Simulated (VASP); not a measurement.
Set up this calculation in VASP 6.6.1, as the native input.

```
Task                   : single point
Functional             : PBEsol
Dispersion             : D3(BJ)
Potentials or basis    : VASP PAW PBE potentials, release 64 (Al, As, Ga_d)
Cutoff                 : 500 eV
k mesh                 : 4 × 4 × 4
Occupations            : gaussian, width 0.01 eV
Spin                   : no spin polarisation
Dipole correction      : no
Further INCAR settings : ALGO = Normal; EDIFF = 1e-06; NBANDS = 21
```

The structure of AlGaAs2 lies in POSCAR:

```
AlGaAs2
1.0
    4.0155116271      0.0000000000      0.0000000000
    0.0000000000      4.0155116271      0.0000000000
    0.0000000000      0.0000000000      5.6623033930
Al As Ga
1 2 1
Direct
    0.0000000000      0.0000000000      0.0000000000
    0.0000000000      0.5000000000      0.2492713591
    0.5000000000      0.0000000000      0.7507286409
    0.5000000000      0.5000000000      0.5000000000
```

The input as run:

INCAR

```
  ALGO = Normal
  EDIFF = 1E-6
  ENCUT = 500
  GGA = PS
  GGA_COMPAT = F
  ISIF = 2
  ISMEAR = 0
  IVDW = 12
  LASPH = T
  LCHARG = F
  LREAL = F
  LWAVE = F
  NBANDS = 21
  NELM = 120
  PREC = Accurate
  SIGMA = 0.01
```

KPOINTS

```
k-points
0
Gamma
  4 4 4
```

Potentials or basis: VASP PAW PBE potentials, release 64 (Al, As, Ga_d).

Command:

```bash
$ cat potpaw_PBE.64/Al/POTCAR potpaw_PBE.64/As/POTCAR potpaw_PBE.64/Ga_d/POTCAR > POTCAR
$ mpirun -np 1 vasp_std > vasp.out
```

Results of the run:

```json
{"Pressure": "-1.9 GPa", "Largest force": "0.029 eV/Å", "Band gap on the k mesh": "0.99 eV", "Dispersion energy per atom": "-0.291 eV"}
```

Caveat: the PAW data sets were made with another functional, which shifts forces and pressure a little.

Wall time 55 s on 1 thread of Intel Xeon 8481C, with other jobs on the host, peak memory 0.21 GiB.
